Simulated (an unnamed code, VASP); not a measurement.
# Two plane-wave programs on KF

```
K F
1.0
     0.00000    3.07248    2.93540
     3.07248    0.00000    2.93540
     3.07248    3.07248    0.00000
K F
1 1
Direct
  0.00000 0.00000 0.00000
  0.25000 0.25000 0.25000
```

Change from the starting cell: biaxial_xy strain +4.7%.

Alike in both runs: task single point; functional PBE; k mesh 8 × 8 × 8; occupations fermi-dirac, width 0.02 eV; no spin polarisation.

|  | VASP | unnamed code |
| --- | --- | --- |
| version | VASP 6.6.1 | unnamed code |
| potentials or method | VASP PAW PBE potentials, release 64 (K_sv, F) | plane waves, PAW |
| plane-wave cutoff (eV) | 520 | 420 |
| valence electrons in the cell | 16 | 16 |

The unnamed code gave:

- gap on the k mesh at the Fermi level (eV): 4.91
- pressure (GPa): -0.9
- traceless stress, the component that is largest in VASP (GPa): 0.11

Estimate VASP's values.

gap on the k mesh at the Fermi level (eV): 4.90; pressure (GPa): -1.0; traceless stress, the component that is largest in VASP (GPa): 0.10.

The functional is the same, so the differences come from potentials, cutoffs and numerics.

Cost of the runs:

|  | VASP | unnamed code |
| --- | --- | --- |
| wall time | not given | 4.1 s |
| run on | 1 core | 4 threads |
| processor | Intel Xeon Platinum 8488C (Sapphire Rapids) | not recorded |
| launch command | `mpirun -np 1 vasp_std > vasp.out` | `dft run input.yaml --threads 4 --pin off --max-ram 3686MiB --backend cpu --events-out ev --progress --plain --runs-dir out` |

Each time is that of a single run on a host shared with other jobs, which can slow it. A run may also have computed things that aren't shown. The unnamed code was a development build. These times show the scale of the cost.
